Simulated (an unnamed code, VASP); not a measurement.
# ScAs6 in VASP and in the unnamed code

```
CELL_PARAMETERS angstrom
2.80312 -7.19887 0.00000
2.80312 7.19887 0.00000
0.00000 0.00000 3.65304
ATOMIC_POSITIONS crystal
Sc 0.50000 0.50000 0.00000
As 0.11122 0.33465 0.50000
As 0.88878 0.66535 0.50000
As 0.33465 0.11122 0.50000
As 0.66535 0.88878 0.50000
As 0.00000 0.50000 0.00000
As 0.50000 0.00000 0.00000
```

Alike in both runs: functional PBE; k mesh 8 × 8 × 10; occupations gaussian, width 0.1 eV; no spin polarisation.

The unnamed code relaxed the structure, and its values are those at the end. VASP's run is a single point on that final structure, the one shown.

|  | VASP | unnamed code |
| --- | --- | --- |
| version | VASP 6.6.1 | unnamed code |
| potentials or method | VASP PAW PBE potentials, release 64 (Sc_sv, As) | scalar-relativistic, plane waves, PAW |
| plane-wave cutoff (eV) | 520 | 420 |
| valence electrons in the cell | 41 | 101 |

|  | VASP | unnamed code | unnamed code less VASP |
| --- | --- | --- | --- |
| gap on the k mesh at the Fermi level (eV) | none | none | - |
| pressure (GPa) | 0.2 | 0.0 | -0.20 |
| rms of the force components (eV/Å) | 0.007 | 0.002 | -0.0059 |

A gap of «none» marks a metal or a gap that the smearing closes. The functional is the same, so the differences come from potentials, cutoffs and numerics. VASP's potentials hold 41 valence electrons a cell and the unnamed code's 101, so a difference there can come from the potentials and not from the codes.

How long it took:

- unnamed code: 5.8 min of wall time on 1 thread of an Intel Xeon Platinum 8259CL (Skylake/Cascade Lake), started by `dft run input.yaml --threads 1 --pin off --max-ram 2560MiB --backend cpu --events-out ev --progress --plain --runs-dir out`.

Each run was timed once on a shared host, so it is rough. The unnamed code's time covers its whole relaxation, of 5 steps. The unnamed code was a development build.
